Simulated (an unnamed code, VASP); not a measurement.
**SnO2 in VASP and in the unnamed code**

```
Sn O
1.0
    -2.02524    2.02524    4.88730
     2.02524   -2.02524    4.88730
     2.02524    2.02524   -4.88730
Sn O
2 4
Direct
  0.75000 0.25000 0.50000
  0.00000 0.00000 0.00000
  0.79213 0.79213 0.00000
  0.95787 0.45787 0.50000
  0.20787 0.20787 0.00000
  0.54213 0.04213 0.50000
```

Alike in both runs: functional LDA; k mesh 10 × 10 × 10; occupations gaussian, width 0.05 eV; no spin polarisation.

The unnamed code relaxed the structure, and its values are those at the end. VASP's run is a single point on that final structure, the one shown.

```csv
,VASP,unnamed code
version,VASP 6.6.1,unnamed code
potentials or method,"VASP PAW LDA potentials, release 64 (Sn_d, O)","scalar-relativistic, plane waves, PAW"
plane-wave cutoff (eV),520,520
valence electrons in the cell,52,52
```

|  | VASP | unnamed code | unnamed code less VASP |
| --- | --- | --- | --- |
| gap on the k mesh at the Fermi level (eV) | 1.78 | 1.76 | -0.019 |
| least direct gap on the mesh (eV) | 2.29 | 2.27 | -0.022 |
| pressure (GPa) | 0.4 | -0.8 | -1.20 |
| rms of the force components (eV/Å) | 0.033 | 0.000 | -0.0332 |

The unnamed code warns that its potentials were made for another functional, while VASP's fit it. LDA's correlation is that of Perdew and Zunger in VASP and of Perdew and Wang (1992) in the unnamed code. The unnamed code's warnings: stress scf threshold loose.

Run times:

|  | VASP | unnamed code |
| --- | --- | --- |
| wall time | not given | 43 s |
| run on | 1 core | 2 threads |
| processor | AMD EPYC 9R45 (Zen 5) | Arm Neoverse V1 |
| launch command | `mpirun -np 1 vasp_std > vasp.out` | `dft run input.yaml --threads 2 --pin off --max-ram 4096MiB --backend cpu --events-out ev --progress --plain --runs-dir out` |

Each time is that of a single run on a host shared with other jobs, which can slow it. The unnamed code's time covers its whole relaxation, of 4 steps. The unnamed code was a development build. These times show the scale of the cost.
